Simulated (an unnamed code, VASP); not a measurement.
**KBr in VASP and in the unnamed code**

File POSCAR:

```
KBr
1.0
    0.0000000000      3.3024386828      3.2654513696
    3.3024386828      0.0000000000      3.2654513696
    3.3024386828      3.3024386828      0.0000000000
K Br
1 1
Direct
    0.0000000000      0.0000000000      0.0000000000
    0.5000000000      0.5000000000      0.5000000000
```

INCAR.step1

```
SYSTEM = KBr
PREC     = Accurate       ! precision mode
ENCUT    = 520            ! plane-wave cutoff, eV
EDIFF    = 1E-5           ! SCF threshold, eV
ISMEAR   = 0              ! smearing method
SIGMA    = 0.01           ! smearing width, eV
LREAL    = .FALSE.        ! projectors in reciprocal space
LASPH    = .TRUE.         ! aspherical terms in the spheres
NELM     = 80             ! most SCF steps
ALGO     = Normal         ! electronic algorithm
ISIF     = 2              ! what is computed and relaxed
LWAVE    = .TRUE.         ! write WAVECAR
LCHARG   = .FALSE.        ! write CHGCAR
NBANDS   = 15             ! bands
GGA      = PE             ! functional
```

File INCAR.step2:

```
SYSTEM = KBr
PREC     = Accurate       ! precision mode
ENCUT    = 520            ! plane-wave cutoff, eV
EDIFF    = 1E-6           ! SCF threshold, eV
ISMEAR   = 0              ! smearing method
SIGMA    = 0.01           ! smearing width, eV
LREAL    = .FALSE.        ! projectors in reciprocal space
LASPH    = .TRUE.         ! aspherical terms in the spheres
NELM     = 80             ! most SCF steps
ALGO     = Normal         ! electronic algorithm
ISIF     = 2              ! what is computed and relaxed
LWAVE    = .FALSE.        ! write WAVECAR
LCHARG   = .FALSE.        ! write CHGCAR
GGA      = PE             ! functional
LHFCALC  = .TRUE.         ! exact exchange
HFSCREEN = 0.2079         ! screening, 1/A
PRECFOCK = Normal       
NBANDS   = 15             ! bands
ISTART   = 1
```

KPOINTS

```
Automatic mesh
0
G
  4 4 4
  0 0 0
```

Input for the unnamed code:

```yaml
crystal:
  lattice:
    - [0.0, 3.3024386828, 3.2654513696]
    - [3.3024386828, 0.0, 3.2654513696]
    - [3.3024386828, 3.3024386828, 0.0]
  atoms:
    - { symbol: K, position: [0.0, 0.0, 0.0] }
    - { symbol: Br, position: [0.5, 0.5, 0.5] }
kpoints:
  mp_grid: { grid: [4, 4, 4] }
  band_path:
    path:
      - [0.0, 0.0, 0.0]
      - [0.5, 0.0, 0.5]
      - [0.625, 0.25, 0.625]
      - [0.375, 0.375, 0.75]
      - [0.5, 0.5, 0.5]
      - [0.5, 0.25, 0.75]
    npoints: 1
hamiltonian:
  xc: hse06
scf:
  occupations: { method: fixed }
  n_extra_bands: 4
output:
  forces: true
  stress: true
  eigenvalues: true
```

Change from the starting cell: uniaxial_z strain -1.1%.

Alike in both runs: task single point; functional HSE06; k mesh 4 × 4 × 4; no spin polarisation.

|  | VASP | unnamed code |
| --- | --- | --- |
| version | VASP 6.6.1 | unnamed code |
| potentials or method | VASP PAW PBE potentials, release 64 (K_sv, Br) | plane waves, PAW |
| plane-wave cutoff (eV) | 520 | 420 |
| occupations | gaussian, width 0.01 eV | fixed |
| valence electrons in the cell | 16 | 16 |

VASP gave:

```
gap on the k mesh at the Fermi level (eV)                     : 5.62
pressure (GPa)                                                : 0.6
traceless stress, the component that is largest in VASP (GPa) : 0.26
```

Estimate the unnamed code's values.

gap on the k mesh at the Fermi level (eV): 5.63; pressure (GPa): 0.6; traceless stress, the component that is largest in VASP (GPa): 0.26.

The unnamed code's warnings: stress exchange threshold loose, stress scf threshold loose.

Time and hardware:

|  | VASP | unnamed code |
| --- | --- | --- |
| wall time | not given | 18 s |
| run on | 1 core | 4 threads |
| processor | AMD EPYC 7R43 (Zen 3) | Arm Neoverse N1 |
| launch command | `mpirun -np 1 vasp_std > vasp.out` | `dft run input.yaml --threads 4 --pin off --max-ram 3686MiB --backend cpu --events-out ev --progress --plain --runs-dir out` |

Each time is that of a single run on a host shared with other jobs, which can slow it. A run may also have computed things that aren't shown. The unnamed code was a development build.
